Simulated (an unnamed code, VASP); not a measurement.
**TiOs in VASP and in the unnamed code**

```
Ti Os
1.0
     3.04920    0.00000    0.00000
     0.00000    3.04920    0.00000
     0.00000    0.00000    3.08000
Ti Os
1 1
Direct
  0.50000 0.50000 0.50000
  0.00000 0.00000 0.00000
```

Change from the starting cell: equal xx and yy strain of -1 %.

Alike in both runs: task single point; functional PBEsol; k mesh 13 × 13 × 13; occupations fermi-dirac, width 0.03 eV; no spin polarisation.

|  | VASP | unnamed code |
| --- | --- | --- |
| version | VASP 6.6.1 | unnamed code |
| potentials or method | VASP PAW PBE potentials, release 64 (Ti_sv, Os), cutoff 520 eV | all-electron LAPW, scalar-relativistic |

The unnamed code gave:

```
pressure (GPa)                                                : 0.6
traceless stress, the component that is largest in VASP (GPa) : -2.31
```

Task: Estimate VASP's values.

Result: Pressure (GPa): 0.6; traceless stress, the component that is largest in VASP (GPa): -2.33.

VASP's potentials were made for PBE, not for PBEsol. The unnamed code ran all-electron here, and VASP with PAW potentials.

Spin-orbit coupling is off throughout.

Run times:

|  | VASP | unnamed code |
| --- | --- | --- |
| wall time | not given | 50 s |
| run on | 1 core | 1 thread |
| processor | Intel Xeon 6975P-C (Granite Rapids) | Intel Xeon Platinum 8488C (Sapphire Rapids) |
| launch command | `mpirun -np 1 vasp_std > vasp.out` | `dft run input.yaml --threads 1 --pin off --max-ram 3072MiB --backend cpu --events-out ev --progress --plain --runs-dir out` |

Each time is that of a single run on a host shared with other jobs, which can slow it. A run may also have computed things that aren't shown. The unnamed code was a development build.
